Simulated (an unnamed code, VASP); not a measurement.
# CoSi2: VASP beside the unnamed code

The input INCAR:

```
SYSTEM = CoSi2
PREC     = Accurate       ! precision mode
ENCUT    = 520            ! plane-wave cutoff, eV
EDIFF    = 1E-7           ! SCF threshold, eV
ISMEAR   = 0              ! smearing method
SIGMA    = 0.15           ! smearing width, eV
LREAL    = .False.        ! projectors in reciprocal space
LASPH    = .True.         ! aspherical terms in the spheres
NELM     = 80             ! most SCF steps
ALGO     = Normal         ! electronic algorithm
ISIF     = 2              ! what is computed and relaxed
LWAVE    = .False.        ! write WAVECAR
LCHARG   = .False.        ! write CHGCAR
GGA      = PE             ! functional
NBANDS   = 16             ! bands
```

The input KPOINTS:

```
regular mesh
0
Gamma
  16 16 16
  0 0 0
```

The input POSCAR:

```
CoSi2
1.0
    0.0000000000      2.6397399719      2.6799390578
    2.6799390578      0.0000000000      2.6799390578
    2.6799390578      2.6397399719      0.0000000000
Co Si
1 2
Direct
    0.0000000000      0.0000000000      0.0000000000
    0.2500000000      0.2500000000      0.2500000000
    0.7500000000      0.7500000000      0.7500000000
```

Input for the unnamed code:

```yaml
crystal:
  lattice:
    - [0.0, 2.6397399719, 2.6799390578]
    - [2.6799390578, 0.0, 2.6799390578]
    - [2.6799390578, 2.6397399719, 0.0]
  atoms:
    - { symbol: Co, position: [0.0, 0.0, 0.0] }
    - { symbol: Si, position: [0.25, 0.25, 0.25] }
    - { symbol: Si, position: [0.75, 0.75, 0.75] }
basis:
  ecutwfc: 420
kpoints:
  mp_grid: { grid: [16, 16, 16] }
hamiltonian:
  xc: pbe
scf:
  occupations: { method: gaussian, width: 0.15 }
output:
  forces: true
  stress: true
  eigenvalues: true
```

Change from the starting cell: strain -0.0150 x Voigt [0, 1, 0, 0, 0, 0], atoms carried along.

Alike in both runs: task single point; functional PBE; k mesh 16 × 16 × 16; occupations gaussian, width 0.15 eV; no spin polarisation.

|  | VASP | unnamed code |
| --- | --- | --- |
| version | VASP 6.6.1 | unnamed code |
| potentials or method | VASP PAW PBE potentials, release 64 (Co, Si) | scalar-relativistic, plane waves, PAW |
| plane-wave cutoff (eV) | 520 | 420 |
| valence electrons in the cell | 17 | 25 |

The unnamed code gave:

| Property | Result |
| --- | --- |
| gap on the k mesh at the Fermi level (eV) | none |
| pressure (GPa) | 2.8 |
| traceless stress, the component that is largest in VASP (GPa) | 0.97 |

**Question.** What did VASP give for the same quantities?

**Answer.** gap on the k mesh at the Fermi level (eV): none; pressure (GPa): 2.7; traceless stress, the component that is largest in VASP (GPa): 0.97.

A gap of «none» marks a metal or a gap that the smearing closes. VASP's potentials hold 17 valence electrons a cell and the unnamed code's 25, so a difference there can come from the potentials and not from the codes.

Cost of the runs:

- unnamed code: 8.8 s of wall time on 1 thread of an AMD EPYC 7R43 (Zen 3), started by `dft run input.yaml --threads 1 --pin off --max-ram 2560MiB --backend cpu --events-out ev --progress --plain --runs-dir out`.

Each run was timed once on a host shared with other jobs, which can slow it. A time includes anything else that the run computed. The unnamed code was a development build. These times show the scale of the cost.
